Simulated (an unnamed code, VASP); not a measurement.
## AgCl: VASP beside the unnamed code

```xyz
4
Lattice="1.8997 -5.6649 0.0000 1.8997 5.6649 0.0000 0.0000 0.0000 4.0194" Properties=species:S:1:pos:R:3 pbc="T T T"
Ag    1.8997    1.1808    3.0145
Ag    1.8997   -1.1808    1.0048
Cl    1.8997   -4.1458    1.0048
Cl    1.8997    4.1458    3.0145
```

Alike in both runs: task single point; functional r2SCAN; k mesh 6 × 6 × 6; no spin polarisation.

```csv
,VASP,unnamed code
version,VASP 6.6.1,unnamed code
potentials or method,"VASP PAW PBE potentials, release 64 (Ag, Cl)","plane waves, PAW"
plane-wave cutoff (eV),520,500
occupations,"gaussian, width 0.01 eV",fixed
valence electrons in the cell,36,52
```

|  | VASP | unnamed code | unnamed code less VASP |
| --- | --- | --- | --- |
| gap on the k mesh at the Fermi level (eV) | 0.97 | 1.02 | +0.046 |
| pressure (GPa) | -2.9 | -2.8 | +0.09 |
| traceless stress, the component that is largest in VASP (GPa) | 0.67 | 0.65 | -0.016 |
| rms of the force components (eV/Å) | 0.023 | 0.024 | +0.0012 |

VASP's potentials were made for PBE, not for r2SCAN. Atom by atom the forces differ by 0.002 eV/Å (rms over components). VASP's potentials hold 36 valence electrons a cell and the unnamed code's 52, so a difference there can come from the potentials and not from the codes.

Time and hardware:

- unnamed code: 23 s of wall time on 2 threads of an Arm Neoverse V2, started by `dft run input.yaml --threads 2 --pin off --max-ram 2764MiB --backend cpu --events-out ev --progress --plain --runs-dir out`.

Each run was timed once on a host shared with other jobs, which can slow it. A run may also have computed things that aren't shown. The unnamed code was a development build. These times show the scale of the cost.
